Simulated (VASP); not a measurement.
# TePb (rock salt type): single point with PBE

The system is TePb (rock salt type).

```xyz
2
Lattice="0.0000 3.2850 3.2850 3.2850 0.0000 3.2850 3.2850 3.2850 0.0000" Properties=species:S:1:pos:R:3 pbc="T T T"
Pb    0.0000    0.0000    0.0000
Te    3.2850    3.2850    3.2850
```

```json
{"Program": "VASP 6.6.1", "Task": "single point", "Functional": "PBE", "Potentials or basis": "VASP PAW PBE potentials, release 64 (Pb_d, Te)", "Cutoff": "520 eV", "k mesh": "6 × 6 × 6", "Occupations": "fermi-dirac, width 0.02 eV", "Spin": "non-collinear spin, zero start, spin-orbit coupling", "Starting moments": "[[0, 0, 0], [0, 0, 0]] μB"}
```

```yaml
Pressure: 0.0 GPa
Net_moment: 0.00 μB per cell
Valence_electrons_inside_the_program's_atomic_spheres: Pb 11.86; Te 3.37
```

Moments on the atoms (μB; x, y, z):
```
Pb  0.00 0.00 0.00
Te  0.00 0.00 0.00
```

It took 87 s on 1 thread of Intel(R) Xeon(R) Platinum 8488C (Sapphire Rapids), on a shared host, peak memory 0.4 GiB.
